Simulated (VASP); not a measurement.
# Rh (P6_3/mmc) in VASP: a series of runs

The runs below take Rh through single point, with r2SCAN.

Program: VASP 6.6.1. These are calculated values, not measurements. Logs are shortened: lines on timing, memory, paths and dates and some standing lists are left out, and cuts for length are marked.

## Step 1: The cell of the first run

It takes space group P6_3/mmc (No. 194, hexagonal). Conventional cell: a = 2.487 Å, b = 2.487 Å, c = 4.001 Å, α = 90.00°, β = 90.00°, γ = 120.00°. Rh (site symmetry -6m2) has 12 Rh at 2.46 to 2.49 Å within 3.3 Å.

This isn't the form of Rh at room conditions, which is fcc.

## Step 2: Single point, r2SCAN (strain -0.080 along x and y, -0.080 along z)

POSCAR

```
Rh
1.0
    2.4873517302      0.0000000000      0.0000000000
   -1.2436758651      2.1541097865      0.0000000000
    0.0000000000      0.0000000000      4.0007278411
Rh
2
Direct
    0.6666666667      0.3333333333      0.7500000000
    0.3333333333      0.6666666667      0.2500000000
```

INCAR.step1

```
PREC = Accurate
ENCUT = 520
ISMEAR = 0
SIGMA = 0.15
LREAL = False
LASPH = True
NELM = 60
NBANDS = 22
GGA = PE
ALGO = Normal
EDIFF = 1E-4
LWAVE = True
LCHARG = False
```

INCAR.step2

```
PREC = Accurate
ENCUT = 520
EDIFF = 1E-6
ISMEAR = 0
SIGMA = 0.15
LREAL = False
LASPH = True
NELM = 60
ALGO = Normal
ISIF = 2
LWAVE = False
LCHARG = False
METAGGA = R2SCAN
LMIXTAU = True
NBANDS = 22
ISTART = 1
```

KPOINTS

```
Automatic mesh
0
Gamma
  24 24 14
```

Potentials or basis: VASP PAW PBE potentials, release 64 (Rh_pv).

Run with:

```bash
$ cat potpaw_PBE.64/Rh_pv/POTCAR > POTCAR
$ cp INCAR.step1 INCAR
$ mpirun -np 1 vasp_std > vasp.out
$ cp INCAR.step2 INCAR
$ mpirun -np 1 vasp_std > vasp.out
```

OUTCAR:

```text
PREC = Accurate
   ENCUT = 520
   EDIFF = 1E-6
   ISMEAR = 0
   LREAL = False
   LASPH = True
   NELM = 60
   ISIF = 2
   METAGGA = R2SCAN
   ISTART = 1

 ion  position               nearest neighbor table
   1  0.667  0.333  0.750-   2 2.46   2 2.46   2 2.46   2 2.46   2 2.46   2 2.46
   2  0.333  0.667  0.250-   1 2.46   1 2.46   1 2.46   1 2.46   1 2.46   1 2.46

  LATTYP: Found a hexagonal cell.
 ALAT       =     2.4873517302
 C/A-ratio  =     1.6084286724

  Lattice vectors:

 A1 = (   2.4873517302,   0.0000000000,   0.0000000000)
 A2 = (  -1.2436758651,   2.1541097865,   0.0000000000)
 A3 = (   0.0000000000,   0.0000000000,   4.0007278411)

Analysis of symmetry for initial positions (statically):
=====================================================================
 Subroutine PRICEL returns:
 Original cell was already a primitive cell.

 Routine SETGRP: Setting up the symmetry group for a
 hexagonal supercell.

 Subroutine GETGRP returns: Found 24 space group operations
 (whereof 12 operations were pure point group operations)
 out of a pool of 24 trial point group operations.

The static configuration has the point symmetry D_3d.
 The point group associated with its full space group is D_6h.

Analysis of symmetry for dynamics (positions and initial velocities):
=====================================================================
 Subroutine PRICEL returns:
 Original cell was already a primitive cell.

 Routine SETGRP: Setting up the symmetry group for a
 hexagonal supercell.

 Subroutine GETGRP returns: Found 24 space group operations
 (whereof 12 operations were pure point group operations)
 out of a pool of 24 trial point group operations.

The dynamic configuration has the point symmetry D_3d.
 The point group associated with its full space group is D_6h.

 Subroutine INISYM returns: Found 24 space group operations
 (whereof 12 operations are pure point group operations),
 and found     1 'primitive' translations

----------------------------------------------------------------------------------------

                                     Primitive cell

  volume of cell :      21.4360

  direct lattice vectors                    reciprocal lattice vectors
     2.487351730  0.000000000  0.000000000     0.402034014  0.232114446  0.000000000
    -1.243675865  2.154109786  0.000000000     0.000000000  0.464228892  0.000000000
     0.000000000  0.000000000  4.000727841     0.000000000  0.000000000  0.249954518

  length of vectors
     2.487351730  2.487351730  4.000727841     0.464228892  0.464228892  0.249954518

  position of ions in fractional coordinates (direct lattice)
     0.666666667  0.333333333  0.750000000
     0.333333333  0.666666667  0.250000000

  ion indices of the primitive-cell ions
   primitive index   ion index
                 1           1
                 2           2

----------------------------------------------------------------------------------------

 KPOINTS: Automatic mesh

Automatic generation of k-mesh.
 Grid dimensions read from file:
 generate k-points for:   24   24   14

 Generating k-lattice:

  Cartesian coordinates                     Fractional coordinates (reciprocal lattice)
     0.016751417  0.009671435  0.000000000     0.041666667  0.000000000  0.000000000
     0.000000000  0.019342871  0.000000000     0.000000000  0.041666667  0.000000000
     0.000000000  0.000000000  0.017853894     0.000000000  0.000000000  0.071428571

  Length of vectors
     0.019342871  0.019342871  0.017853894

  Shift w.r.t. Gamma in fractional coordinates (k-lattice)
     0.000000000  0.000000000  0.000000000

 Subroutine IBZKPT returns following result:
 ===========================================

 Found    488 irreducible k-points:

 Following reciprocal coordinates:
            Coordinates               Weight
  0.000000  0.000000  0.000000      1.000000
  0.041667 -0.000000  0.000000      6.000000
  0.083333  0.000000  0.000000      6.000000
  0.125000  0.000000  0.000000      6.000000
  0.166667  0.000000  0.000000      6.000000
  0.208333  0.000000  0.000000      6.000000
[... 16 lines left out ...]
  0.416667  0.041667  0.000000     12.000000
  0.458333  0.041667  0.000000     12.000000
 [... further k-points ...]
   k-points           NKPTS =    488   k-points in BZ     NKDIM =    488   number of bands    NBANDS=     22
   number of dos      NEDOS =    301   number of ions     NIONS =      2
   total plane-waves  NPLWV =   9720
   dimension x,y,z NGX =    18 NGY =   18 NGZ =   30
   dimension x,y,z NGXF=    36 NGYF=   36 NGZF=   60
   ions per type =               2
   NGX,Y,Z   is equivalent  to a cutoff of  12.03, 12.03, 12.47 a.u.
   NGXF,Y,Z  is equivalent  to a cutoff of  24.06, 24.06, 24.93 a.u.
 SYSTEM =  unknown system
   PREC   = accura    normal or accurate (medium, high low for compatibility)
   ISTART =      1    job   : 0-new  1-cont  2-samecut
   ICHARG =      0    charge: 1-file 2-atom 10-const
   ISPIN  =      1    spin polarized calculation?
   LNONCOLLINEAR =      F non collinear calculations
   LSORBIT =      F    spin-orbit coupling
   LASPH  =      T    aspherical Exc in radial PAW
   ENCUT  =  520.0 eV  38.22 Ry    6.18 a.u.   4.62  4.62  7.44*2*pi/ulx,y,z
   NELM   =     60;   NELMIN=  2; NELMDL=  0     # of ELM steps
   EDIFF  = 0.1E-05   stopping-criterion for ELM
   LREAL  =      F    real-space projection
   EDIFFG = 0.1E-04   stopping-criterion for IOM
   NSW    =      0    number of steps for IOM
   IBRION =     -1    ionic relax: 0-MD 1-quasi-New 2-CG
   NFREE  =      0    steps in history (QN), initial steepest desc. (CG)
   ISIF   =      2    stress and relaxation
   ISYM   =      2    0-nonsym 1-usesym 2-fastsym
   POTIM  = 0.5000    time-step for ionic-motion
   TEBEG  =    0.0;   TEEND  =   0.0 temperature during run
   PSTRESS=    0.0 pullay stress
   NELECT =      30.0000    total number of electrons
   NUPDOWN=      -1.0000    fix difference up-down
   EMIN   =  10.00;   EMAX   =-10.00  energy-range for DOS
   EFERMI =   0.00;   METHOD = LEGACY
   ISMEAR =     0;   SIGMA  =   0.15  broadening in eV -4-tet -1-fermi 0-gaus
   EFERMI_NEDOS =   21; number of points for ismear=-14 and -15
   IALGO  =     38    algorithm
   IMIX   =      4    mixing-type and parameters
     AMIX     =   0.40;   BMIX     =  1.00
     AMIX_MAG =   1.60;   BMIX_MAG =  1.00
  volume/ion in A,a.u.               =      10.72        72.33
  Fermi-wavevector in a.u.,A,eV,Ry     =   1.831192  3.460451 45.623932  3.353264
  Thomas-Fermi vector in A             =   2.885498
   LORBIT       =      0    0 simple, 1 ext, 2 COOP (PROOUT), +10 PAW based schemes
   METAGGA = R2SCAN    functional components
   LHFCALC =     F    Hartree Fock is set to
   AEXX    =    0.0000 exact exchange contribution
   IVDW    =     0    specifies the selected vdW correction
   LEPSILON=     F    determine dielectric tensor
   LRPA    =     F    only Hartree local field effects (RPA)
 non-spin polarized calculation
 Gauss-broadening in eV      SIGMA  =   0.15
  energy-cutoff  :      520.00
  volume of cell :       21.44
 maximum number of plane-waves:       592
   NGX =  9   NGY =  9   NGZ = 15

 number of electron      29.9999991 magnetization

 Free energy of the ion-electron system (eV)
  ---------------------------------------------------
  ext. energy  EPLUGINS =         0.00000000
  ---------------------------------------------------
  free energy    TOTEN  =       -46.15875823 eV

  energy without entropy =      -46.13508431  energy(sigma->0) =      -46.14692127

 E-fermi :  17.1001     XC(G=0): -17.1358

 val. band max:       17.0980440968   @ k =   0.4167   0.0000   0.2857
 cond. band min:      17.1068857917   @ k =   0.2500   0.2083   0.1429
 fundamental gap:      0.0088416950
 Fermi energy:        17.1001461753

 k-point     1 :       0.0000    0.0000    0.0000
  band No.  band energies     occupation
      1     -33.1251      2.00000
      2     -31.5375      2.00000
      3     -31.5375      2.00000
      4     -31.2812      2.00000
      5     -31.2812      2.00000
      6     -31.2701      2.00000
[... 14 lines left out ...]
     21      34.1942      0.00000
     22      34.1974      0.00000

 k-point     2 :       0.0417   -0.0000    0.0000
  band No.  band energies     occupation
      1     -33.1152      2.00000
      2     -31.5607      2.00000
      3     -31.5450      2.00000
      4     -31.3052      2.00000
      5     -31.2843      2.00000
      6     -31.2742      2.00000
[... 14 lines left out ...]
     21      34.1943      0.00000
     22      34.1973      0.00000

 k-point     3 :       0.0833    0.0000    0.0000
  band No.  band energies     occupation
      1     -33.0858      2.00000
      2     -31.6285      2.00000
      3     -31.5668      2.00000
      4     -31.3751      2.00000
      5     -31.2938      2.00000
      6     -31.2865      2.00000
[... 14 lines left out ...]
     21      34.1953      0.00000
     22      34.1970      0.00000

 k-point     4 :       0.1250    0.0000    0.0000
  band No.  band energies     occupation
      1     -33.0379      2.00000
      2     -31.7363      2.00000
      3     -31.6009      2.00000
      4     -31.4849      2.00000
      5     -31.3093      2.00000
      6     -31.3071      2.00000
[... 14 lines left out ...]
     21      34.1968      0.00000
     22      34.5551      0.00000

 k-point     5 :       0.1667    0.0000    0.0000
  band No.  band energies     occupation
      1     -32.9732      2.00000
      2     -31.8764      2.00000
      3     -31.6442      2.00000
      4     -31.6252      2.00000
      5     -31.3362      2.00000
      6     -31.3304      2.00000
[... 417 lines left out ...]
 k-point    22 :       0.3750    0.0417    0.0000
  band No.  band energies     occupation
      1     -32.7333      2.00000
      2     -32.4494      2.00000
      3     -32.4411      2.00000
      4     -31.9075      2.00000
      5     -31.6334      2.00000
      6     -31.4884      2.00000
[... 14 lines left out ...]
     21      33.2605      0.00000
     22      33.2815      0.00000

 k-point    23 :       0.4167    0.0417    0.0000
  band No.  band energies     occupation
      1     -32.8179      2.00000
      2     -32.5162      2.00000
      3     -32.3704      2.00000
      4     -31.9334      2.00000
      5     -31.6896      2.00000
      6     -31.5040      2.00000
[... 14 lines left out ...]
     21      32.5610      0.00000
     22      32.8693      0.00000

 k-point    24 :       0.4583    0.0417    0.0000
  band No.  band energies     occupation
      1     -32.8615      2.00000
      2     -32.5549      2.00000
      3     -32.3236      2.00000
      4     -31.9467      2.00000
      5     -31.7246      2.00000
      6     -31.5120      2.00000
[... 14 lines left out ...]
     21      32.1707      0.00000
     22      32.6312      0.00000

 [... further k-points ...]

------------------------ aborting loop because EDIFF is reached ----------------------------------------

  FORCE on cell =-STRESS in cart. coord.  units (eV):
  Direction    XX          YY          ZZ          XY          YZ          ZX
  --------------------------------------------------------------------------------------
  -------------------------------------------------------------------------------------
  Total       17.8024450     17.8024450     18.6329265      0.0000000      0.0000000      0.0000000
  in kB     1330.5959272   1330.5959272   1392.6680423      0.0000000      0.0000000      0.0000000
  external PRESSURE =    1351.2866322 kB  Pullay stress =       0.0000000 kB

 VOLUME and BASIS-vectors are now :
 -----------------------------------------------------------------------------
  energy-cutoff  :      520.00
  volume of cell :       21.44
      direct lattice vectors                 reciprocal lattice vectors
     2.487351730  0.000000000  0.000000000     0.402034014  0.232114446  0.000000000
    -1.243675865  2.154109786  0.000000000     0.000000000  0.464228892  0.000000000
     0.000000000  0.000000000  4.000727841     0.000000000  0.000000000  0.249954518

 POSITION                                       TOTAL-FORCE (eV/Angst)
 -----------------------------------------------------------------------------------
      1.24368      0.71804      3.00055         0.000000      0.000000      0.000000
     -0.00000      1.43607      1.00018        -0.000000      0.000000      0.000000
 -----------------------------------------------------------------------------------
    total drift:                               -0.000000      0.000000     -0.000000

  FREE ENERGIE OF THE ION-ELECTRON SYSTEM (eV)
  ---------------------------------------------------
  free  energy   TOTEN  =       -46.1587582326 eV

  energy  without entropy=      -46.1350843090  energy(sigma->0) =      -46.14692127
```

It took 3.9 min on 1 thread of Intel Xeon 6975P-C (Granite Rapids), shared host; peak memory 0.27 GiB.

What came out:

* Free energy: -46.1588 eV
* Pressure: 135.1 GPa
* Band gap on the k mesh: zero (bands 15 and 16 overlap by 3.69 eV)

Levels at points of the mesh, in eV from the Fermi level:
| k point | band 13 | band 14 | band 15 | band 16 | band 17 | band 18 |
| --- | --- | --- | --- | --- | --- | --- |
| (0.00, 0.00, 0.00) | -3.86 | -3.02 | -3.02 | 0.16 | 0.16 | 0.83 |
| (0.50, 0.00, 0.00) | -3.06 | 0.64 | 1.04 | 1.14 | 4.25 | 7.07 |
| (0.00, 0.00, 0.50) | -4.54 | -4.54 | -0.66 | -0.66 | -0.66 | -0.66 |
| (0.50, 0.00, 0.50) | -0.51 | -0.51 | 0.94 | 0.94 | 3.51 | 3.51 |

Caveat: the cell differs from its parent crystal (strain -0.080 along x and y, -0.080 along z); the stress differs along the axes, from 133 to 139 GPa; the PAW data sets were made with another functional, which shifts forces and pressure a little.

[end of part 1 of 2]
